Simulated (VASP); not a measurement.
# In3Se (P-6m2) in VASP: notebook

In3Se is run at these levels: PBE; tasks: relaxation of cell and atoms, single point.

Program: VASP 6.6.1. These are calculated values, not measurements. Logs are shortened: lines on timing, memory, paths and dates and some standing lists are left out, and cuts for length are marked.

## (1) The cell of the first run

It takes space group P-6m2 (No. 187, hexagonal). The conventional cell has a = 4.003 Å, b = 4.003 Å, c = 8.428 Å, α = 90.00°, β = 90.00°, γ = 120.00°. In (site symmetry 3m) has 4 In at 2.73 to 2.92 Å and 1 Se at 2.75 Å within 3.6 Å. Within 3.6 Å of In (site symmetry -6m2) lie 6 In at 2.73 Å. Within 3.6 Å of Se (site symmetry -6m2) lie 2 In at 2.75 Å.

The cell was generated, and may not be a known phase.

## (2) Relaxation of cell and atoms, PBE

File INCAR:

```
SYSTEM = In3Se
  PREC = Accurate
  ENCUT = 600
  EDIFF = 1E-6
  ISMEAR = 0
  SIGMA = 0.1
  LREAL = .False.
  LASPH = .True.
  NELM = 100
  ALGO = Normal
  ISIF = 3
  LWAVE = .False.
  LCHARG = .False.
  GGA = PE
  IBRION = 2
  NSW = 90
  EDIFFG = -0.04
```

File KPOINTS:

```
Automatic mesh
0
Gamma
  6 6 2
  0 0 0
```

File POSCAR:

```
In3Se
1.0
    4.0029502600      0.0000000000      0.0000000000
   -2.0014751300      3.4666566200      0.0000000000
    0.0000000000      0.0000000000      8.4275240000
In Se
3 1
Direct
    0.0000000000      0.0000000000      0.3268487700
    0.0000000000      0.0000000000      0.6731512300
    0.6666666700      0.3333333300      0.5000000000
    0.0000000000      0.0000000000      0.0000000000
```

Potentials or basis: VASP PAW PBE potentials, release 64 (In_d, Se).

On the command line:

```bash
$ cat potpaw_PBE.64/In_d/POTCAR potpaw_PBE.64/Se/POTCAR > POTCAR
$ mpirun -np 1 vasp_std > vasp.out
```

OUTCAR:

```text
SYSTEM = In3Se
   PREC = Accurate
   ENCUT = 600
   EDIFF = 1E-6
   ISMEAR = 0
   LREAL = .False.
   LASPH = .True.
   NELM = 100
   ISIF = 3
   GGA = PE
   IBRION = 2
   NSW = 90
   EDIFFG = -0.04

 ion  position               nearest neighbor table
   1  0.000  0.000  0.327-   3 2.73   3 2.73   3 2.73   4 2.75   2 2.92
   2  0.000  0.000  0.673-   3 2.73   3 2.73   3 2.73   4 2.75   1 2.92
   3  0.667  0.333  0.500-   1 2.73   2 2.73   1 2.73   2 2.73   1 2.73   2 2.73
   4  0.000  0.000  0.000-   1 2.75   2 2.75

  LATTYP: Found a hexagonal cell.
 ALAT       =     4.0029502600
 C/A-ratio  =     2.1053281836

  Lattice vectors:

 A1 = (   4.0029502600,   0.0000000000,   0.0000000000)
 A2 = (  -2.0014751300,   3.4666566200,   0.0000000000)
 A3 = (   0.0000000000,   0.0000000000,   8.4275240000)

Analysis of symmetry for initial positions (statically):
=====================================================================
 Subroutine PRICEL returns:
 Original cell was already a primitive cell.

 Routine SETGRP: Setting up the symmetry group for a
 hexagonal supercell.

 Subroutine GETGRP returns: Found 12 space group operations
 (whereof 12 operations were pure point group operations)
 out of a pool of 24 trial point group operations.

The static configuration has the point symmetry D_3h.

Analysis of symmetry for dynamics (positions and initial velocities):
=====================================================================
 Subroutine PRICEL returns:
 Original cell was already a primitive cell.

 Routine SETGRP: Setting up the symmetry group for a
 hexagonal supercell.

 Subroutine GETGRP returns: Found 12 space group operations
 (whereof 12 operations were pure point group operations)
 out of a pool of 24 trial point group operations.

The dynamic configuration has the point symmetry D_3h.

 Subroutine INISYM returns: Found 12 space group operations
 (whereof 12 operations are pure point group operations),
 and found     1 'primitive' translations

----------------------------------------------------------------------------------------

                                     Primitive cell

  volume of cell :     116.9475

  direct lattice vectors                    reciprocal lattice vectors
     4.002950260  0.000000000  0.000000000     0.249815745  0.144231187  0.000000000
    -2.001475130  3.466656620  0.000000000     0.000000000  0.288462374  0.000000000
     0.000000000  0.000000000  8.427524000     0.000000000  0.000000000  0.118658814

  length of vectors
     4.002950260  4.002950264  8.427524000     0.288462375  0.288462374  0.118658814

  position of ions in fractional coordinates (direct lattice)
     0.000000000  0.000000000  0.326848770
     0.000000000  0.000000000  0.673151230
     0.666666670  0.333333330  0.500000000
     0.000000000  0.000000000  0.000000000

  ion indices of the primitive-cell ions
   primitive index   ion index
                 1           1
                 2           2
                 3           3
                 4           4

----------------------------------------------------------------------------------------

 KPOINTS: Automatic mesh

Automatic generation of k-mesh.
 Grid dimensions read from file:
 generate k-points for:    6    6    2

 Generating k-lattice:

  Cartesian coordinates                     Fractional coordinates (reciprocal lattice)
     0.041635957  0.024038531  0.000000000     0.166666667 -0.000000000  0.000000000
     0.000000000  0.048077062  0.000000000     0.000000000  0.166666667  0.000000000
     0.000000000  0.000000000  0.059329407     0.000000000  0.000000000  0.500000000

  Length of vectors
     0.048077062  0.048077062  0.059329407

  Shift w.r.t. Gamma in fractional coordinates (k-lattice)
     0.000000000  0.000000000  0.000000000

 Subroutine IBZKPT returns following result:
 ===========================================

 Found     14 irreducible k-points:

 Following reciprocal coordinates:
            Coordinates               Weight
  0.000000  0.000000  0.000000      1.000000
  0.166667 -0.000000  0.000000      6.000000
  0.333333 -0.000000  0.000000      6.000000
  0.500000  0.000000  0.000000      3.000000
  0.166667  0.166667  0.000000      6.000000
  0.333333  0.166667  0.000000     12.000000
  0.333333  0.333333  0.000000      2.000000
  0.000000  0.000000  0.500000      1.000000
  0.166667 -0.000000  0.500000      6.000000
  0.333333 -0.000000  0.500000      6.000000
  0.500000  0.000000  0.500000      3.000000
  0.166667  0.166667  0.500000      6.000000
  0.333333  0.166667  0.500000     12.000000
  0.333333  0.333333  0.500000      2.000000
   k-points           NKPTS =     14   k-points in BZ     NKDIM =     14   number of bands    NBANDS=     27
   number of dos      NEDOS =    301   number of ions     NIONS =      4
   total plane-waves  NPLWV =  71680
   dimension x,y,z NGX =    32 NGY =   32 NGZ =   70
   dimension x,y,z NGXF=    64 NGYF=   64 NGZF=  140
   ions per type =               3   1
   NGX,Y,Z   is equivalent  to a cutoff of  13.29, 13.29, 13.81 a.u.
   NGXF,Y,Z  is equivalent  to a cutoff of  26.58, 26.58, 27.62 a.u.
 SYSTEM =  In3Se
   PREC   = accura    normal or accurate (medium, high low for compatibility)
   ISTART =      0    job   : 0-new  1-cont  2-samecut
   ICHARG =      2    charge: 1-file 2-atom 10-const
   ISPIN  =      1    spin polarized calculation?
   LNONCOLLINEAR =      F non collinear calculations
   LSORBIT =      F    spin-orbit coupling
   LASPH  =      T    aspherical Exc in radial PAW
   ENCUT  =  600.0 eV  44.10 Ry    6.64 a.u.   7.99  7.99 16.83*2*pi/ulx,y,z
   NELM   =    100;   NELMIN=  2; NELMDL= -5     # of ELM steps
   EDIFF  = 0.1E-05   stopping-criterion for ELM
   LREAL  =      F    real-space projection
   EDIFFG = -.4E-01   stopping-criterion for IOM
   NSW    =     90    number of steps for IOM
   IBRION =      2    ionic relax: 0-MD 1-quasi-New 2-CG
   NFREE  =      1    steps in history (QN), initial steepest desc. (CG)
   ISIF   =      3    stress and relaxation
   ISYM   =      2    0-nonsym 1-usesym 2-fastsym
   POTIM  = 0.5000    time-step for ionic-motion
   TEBEG  =    0.0;   TEEND  =   0.0 temperature during run
   PSTRESS=    0.0 pullay stress
   NELECT =      45.0000    total number of electrons
   NUPDOWN=      -1.0000    fix difference up-down
   EMIN   =  10.00;   EMAX   =-10.00  energy-range for DOS
   EFERMI =   0.00;   METHOD = LEGACY
   ISMEAR =     0;   SIGMA  =   0.10  broadening in eV -4-tet -1-fermi 0-gaus
   EFERMI_NEDOS =   21; number of points for ismear=-14 and -15
   IALGO  =     38    algorithm
   IMIX   =      4    mixing-type and parameters
     AMIX     =   0.40;   BMIX     =  1.00
     AMIX_MAG =   1.60;   BMIX_MAG =  1.00
  volume/ion in A,a.u.               =      29.24       197.30
  Fermi-wavevector in a.u.,A,eV,Ry     =   1.190736  2.250164 19.291037  1.417851
  Thomas-Fermi vector in A             =   2.326813
   LORBIT       =      0    0 simple, 1 ext, 2 COOP (PROOUT), +10 PAW based schemes
   GGA     = PE    functional components
   LHFCALC =     F    Hartree Fock is set to
   AEXX    =    0.0000 exact exchange contribution
   IVDW    =     0    specifies the selected vdW correction
   LEPSILON=     F    determine dielectric tensor
   LRPA    =     F    only Hartree local field effects (RPA)
 conjugate gradient relaxation of ions
 non-spin polarized calculation
 Gauss-broadening in eV      SIGMA  =   0.10
  energy-cutoff  :      600.00
  volume of cell :      116.95
 maximum number of plane-waves:      3936
 NGX is ok and might be reduce to    32

--------------------------------------- Ionic step        1  -------------------------------------------

 number of electron      44.9999996 magnetization

 Free energy of the ion-electron system (eV)
  ---------------------------------------------------
  ext. energy  EPLUGINS =         0.00000000
  ---------------------------------------------------
  free energy    TOTEN  =        -9.19829367 eV

  energy without entropy =       -9.18082922  energy(sigma->0) =       -9.18956145

 E-fermi :   4.7579     XC(G=0):  -9.1897

 val. band max:        4.7571863000   @ k =   0.1667  -0.0000   0.0000
 cond. band min:       4.8486845770   @ k =   0.1667  -0.0000   0.5000
 fundamental gap:      0.0914982770
 Fermi energy:         4.7579499702

 k-point     1 :       0.0000    0.0000    0.0000
  band No.  band energies     occupation
      1     -10.6611      2.00000
      2     -10.6611      2.00000
      3     -10.6128      2.00000
      4     -10.6128      2.00000
      5     -10.5920      2.00000
      6     -10.0554      2.00000
[... 516 lines left out ...]
  FREE ENERGIE OF THE ION-ELECTRON SYSTEM (eV)
  ---------------------------------------------------
  free  energy   TOTEN  =       -10.4403302819 eV

  energy  without entropy=      -10.4312215335  energy(sigma->0) =      -10.43577591

[... ionic steps 4 to 15 ...]

--------------------------------------- Ionic step       16  -------------------------------------------

 number of electron      45.0000008 magnetization

------------------------ aborting loop because EDIFF is reached ----------------------------------------

  FORCE on cell =-STRESS in cart. coord.  units (eV):
  Direction    XX          YY          ZZ          XY          YZ          ZX
  --------------------------------------------------------------------------------------
  -------------------------------------------------------------------------------------
  Total        0.0659850      0.0659850      0.2809254      0.0000000      0.0000000      0.0000000
  in kB        0.7140904      0.7140904      3.0401796      0.0000000      0.0000000      0.0000000
  external PRESSURE =       1.4894535 kB  Pullay stress =       0.0000000 kB
[... 61 lines left out ...]
  energy  without entropy=      -10.6213768205  energy(sigma->0) =      -10.62198834

--------------------------------------- Ionic step       18  -------------------------------------------

 number of electron      45.0000011 magnetization

 Free energy of the ion-electron system (eV)
  ---------------------------------------------------
  ext. energy  EPLUGINS =         0.00000000
  ---------------------------------------------------
  free energy    TOTEN  =       -10.62379446 eV

  energy without entropy =      -10.62244509  energy(sigma->0) =      -10.62311978

 E-fermi :   2.8831     XC(G=0):  -8.0818

 val. band max:        2.7639182857   @ k =   0.0000   0.0000   0.0000
 cond. band min:       3.0226395031   @ k =   0.3333  -0.0000   0.5000
 fundamental gap:      0.2587212174
 Fermi energy:         2.8830648769

 k-point     1 :       0.0000    0.0000    0.0000
  band No.  band energies     occupation
      1     -12.1590      2.00000
      2     -11.9457      2.00000
      3     -11.9457      2.00000
      4     -11.9370      2.00000
      5     -11.9370      2.00000
      6     -11.7714      2.00000
[... 440 lines left out ...]
  FREE ENERGIE OF THE ION-ELECTRON SYSTEM (eV)
  ---------------------------------------------------
  free  energy   TOTEN  =       -10.6237944573 eV

  energy  without entropy=      -10.6224450929  energy(sigma->0) =      -10.62311978

 reached required accuracy - stopping structural energy minimisation
```

It took 17 min on 1 thread of Intel Xeon 8259CL, shared host; peak memory 0.28 GiB.

Results:

```yaml
Free_energy: -10.6238 eV
Relaxed_volume: 37.22 Å³/atom
Relaxed_cell: a = 4.565 Å, b = 4.565 Å, c = 8.247 Å, α = 90.00°, β = 90.00°, γ = 120.00°
Space_group_after_relaxing_to_0.1_Å: P-6m2 (No. 187)
Energy_gained_by_relaxing: 356.4 meV/atom
Ionic_steps: 18
Pressure_after_relaxing: 0.0 GPa
Largest_force_after_relaxing: 0.004 eV/Å
Band_gap_on_the_k_mesh: zero (an odd number of electrons rules out a gap without spin polarisation)
```

Forces in eV/Å, atoms in the order of the input:
```
In   0.000  0.000 -0.004
In   0.000  0.000  0.004
In   0.000  0.000  0.000
Se   0.000  0.000  0.000
```

The path:
```tsv
step	energy change (eV)	largest force (eV/Å)	pressure (GPa)	volume (Å³)
1	0.0000	3.0854	7.75	116.95
2	-1.1735	1.1194	-0.75	142.40
3	-1.2420	0.8846	-1.41	148.65
4	-1.2669	0.5208	-1.97	161.65
5	-1.2729	0.6372	-1.85	157.30
6	-1.3165	1.1665	0.80	150.94
7	-1.3872	0.2184	-0.58	153.59
8	-1.3872	0.2413	-0.54	153.52
9	-1.4005	0.2077	-0.33	150.72
10	-1.4112	0.0987	0.33	144.28
11	-1.4118	0.1316	0.16	145.65
12	-1.4171	0.0867	0.17	145.94
13	-1.4228	0.1184	0.18	146.76
14	-1.4233	0.0642	0.17	146.57
15	-1.4251	0.0394	0.13	148.32
16	-1.4251	0.0232	0.15	148.05
17	-1.4243	0.0509	-0.24	150.37
18	-1.4255	0.0039	0.00	148.87
```

Final structure:
```
CELL_PARAMETERS angstrom
4.56540 0.00000 0.00000
-2.28270 3.95376 0.00000
0.00000 0.00000 8.24716
ATOMIC_POSITIONS crystal
In 0.00000 0.00000 0.30543
In 0.00000 0.00000 0.69457
In 0.66667 0.33333 0.50000
Se 0.00000 0.00000 0.00000
```

Levels at points of the mesh, in eV from the Fermi level:
| k point | band 18 | band 19 | band 20 | band 21 | band 22 | band 23 | band 24 | band 25 | band 26 | band 27 |
| --- | --- | --- | --- | --- | --- | --- | --- | --- | --- | --- |
| (0.00, 0.00, 0.00) | -6.05 | -1.14 | -0.75 | -0.75 | -0.12 | 1.75 | 1.75 | 2.36 | 3.83 | 3.83 |
| (0.50, 0.00, 0.00) | -5.32 | -4.61 | -1.69 | -1.21 | -0.90 | 0.34 | 0.43 | 1.38 | 2.54 | 2.91 |
| (0.00, 0.00, 0.50) | -4.21 | -4.20 | -0.67 | -0.67 | 1.40 | 1.40 | 1.52 | 4.20 | 4.23 | 4.31 |
| (0.50, 0.00, 0.50) | -4.83 | -3.22 | -2.81 | -2.19 | -0.96 | -0.13 | 0.24 | 1.75 | 3.79 | 4.05 |

Caveat: the k points lie up to 0.38 Å⁻¹ apart in the final cell, too coarse for converged energies and pressures of a metal; the volume moved by over 15 % at a fixed basis, so the end points are rough; spin-orbit coupling is left out, which moves the levels of the heavy elements.

(Part 1 of 2 ends here.)

The gap in the log of VASP goes by the Fermi energy; the results here count the filled bands.